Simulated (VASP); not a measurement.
Here is a VASP 6.6.1 calculation.

INCAR

```
SYSTEM = AlN
PREC = Accurate
ENCUT = 600
EDIFF = 1E-6
ISMEAR = -1
SIGMA = 0.05
LREAL = .FALSE.
LASPH = .TRUE.
NELM = 120
ALGO = Normal
ISIF = 2
LWAVE = .FALSE.
LCHARG = .FALSE.
GGA = PE
NBANDS = 11
GGA_COMPAT = .FALSE.
```

The input KPOINTS:

```
regular mesh
0
G
  10 10 10
  0 0 0
```

File POSCAR:

```
AlN
1.0
    0.0000000000      2.0172269204      2.6223949965
    2.0172269204      0.0000000000      2.6223949965
    2.0172269204      2.0172269204      0.0000000000
Al N
1 1
Direct
    0.0000000000      0.0000000000      0.0000000000
    0.7500000000      0.7500000000      0.7500000000
```

Potentials or basis: VASP PAW PBE potentials, release 64 (Al, N).

Launch:

```console
$ cat potpaw_PBE.64/Al/POTCAR potpaw_PBE.64/N/POTCAR > POTCAR
$ mpirun -np 1 vasp_std > vasp.out
```

(1) Predict the pressure.

(2) Estimate the band gap on the k mesh.

## Answers

(1) -3.6 GPa.

(2) 2.20 eV (least direct gap 2.54 eV).

Caveat: the stress differs along the axes, from -49 to 19 GPa.

Time and hardware: the PBE single point behind this (2 atoms in its input) took 16 s on one MPI rank of Intel Xeon 8259CL. The host was shared, so the time is rough.
